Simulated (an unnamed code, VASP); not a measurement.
# One calculation of Li2Y2Sn, two programs

```xyz
5
Lattice="3.8841 0.0000 0.0000 -1.9420 3.3637 0.0000 0.0000 0.0000 7.5394" Properties=species:S:1:pos:R:3 pbc="T T T"
Li    0.0000    2.2425    0.0000
Li    1.9420    1.1212    0.0000
Y     0.0000    0.0000    2.4052
Y     0.0000    0.0000    5.1342
Sn    0.0000    0.0000    0.0000
```

Alike in both runs: task relaxation of cell and atoms; functional PBE; k mesh 5 × 5 × 2; occupations gaussian, width 0.2 eV; no spin polarisation.

|  | VASP | unnamed code |
| --- | --- | --- |
| version | VASP 6.6.1 | unnamed code |
| potentials or method | VASP PAW PBE potentials, release 64 (Li_sv, Y_sv, Sn_d), cutoff 600 eV | scalar-relativistic, plane waves, PAW |
| valence electrons in the cell | 42 | 42 |

```tsv
	VASP	unnamed code	unnamed code less VASP
gap on the k mesh at the Fermi level, each at its own relaxed structure (eV)	none	none	-
relaxed volume (Å³/atom)	31.15	31.24	+0.093
relaxed length of the cell vector where the two differ most in proportion (Å)	9.055	9.087	+0.0323
```

A gap of «none» marks a metal or a gap that the smearing closes.

The k mesh is coarse, so the values compare programs but aren't converged. Noted on VASP's run: the cutoff is under 1.25 times that of the potentials, so the pressure is a little rough; the volume moved by over 15 %.

How long it took:

- unnamed code: 11 s of wall time on 1 thread of an Intel Xeon 6975P-C (Granite Rapids), started by `dft run input.yaml --threads 1 --pin off --max-ram 2560MiB --backend cpu --events-out ev --progress --plain --runs-dir out`.

Each time is that of a single run on a host shared with other jobs, which can slow it. The unnamed code's time covers its whole relaxation, of 8 steps. The unnamed code was a development build.
